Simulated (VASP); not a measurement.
Here is a VASP 6.6.1 calculation.

File INCAR:

```
PREC = Accurate ; ENCUT = 520
EDIFF = 1E-7 ; ISMEAR = 0
SIGMA = 0.0531 ; LREAL = F
LASPH = T ; NELM = 100
ALGO = Normal ; ISIF = 2
LWAVE = F ; LCHARG = T
GGA = PE ; LELF = T
LVHAR = T ; NBANDS = 56
```

Contents of KPOINTS:

```
regular mesh
0
Gamma
  3 3 5
```

The input POSCAR:

```
Y3NiGe2F3
1.0
    3.4204110000      5.9243240000      0.0000000000
   -3.4204110000      5.9243240000      0.0000000000
    0.0000000000      0.0000000000      4.0923240000
F Y Ge Ni
3 3 2 1
Direct
    0.2268000000      0.7732000000      0.5000000000
    0.7732000000      0.0000000000      0.5000000000
    0.0000000000      0.2268000000      0.5000000000
    0.5963000000      0.4037000000      0.0000000000
    0.4037000000      0.0000000000      0.0000000000
    0.0000000000      0.5963000000      0.0000000000
    0.3333300000      0.3333400000      0.5000000000
    0.6666700000      0.6666600000      0.5000000000
    0.0000000000      0.0000000000      0.0000000000
```

Potentials or basis: VASP PAW PBE potentials, release 64 (F, Y_sv, Ge_d, Ni).

Launch:

```bash
$ cat potpaw_PBE.64/F/POTCAR potpaw_PBE.64/Y_sv/POTCAR potpaw_PBE.64/Ge_d/POTCAR potpaw_PBE.64/Ni/POTCAR > POTCAR
$ mpirun -np 1 vasp_std > vasp.out
```

Task: Predict the pressure.

Result: 1.2 GPa.

Task: What does it give for the largest force?

Result: 0.896 eV/Å.

Task: Predict the band gap on the k mesh.

Result: Zero (bands 46 and 47 overlap by 0.37 eV).

Stress tensor (GPa, compression positive):
```
 4.64  0.00  0.00
 0.00  4.64  0.00
 0.00  0.00 -5.69
```

Caveat: the stress differs along the axes, from -6 to 5 GPa; the run has no spin polarisation. With open d or f shells a metallic result of PBE can be an artefact of self-interaction; +U or a hybrid may open a gap.

Time and hardware: the PBE single point behind this (9 atoms in its input) needed 4.9 min of wall time on one MPI rank of Intel Xeon Platinum 8488C (Sapphire Rapids). The host was shared, so the time is rough.
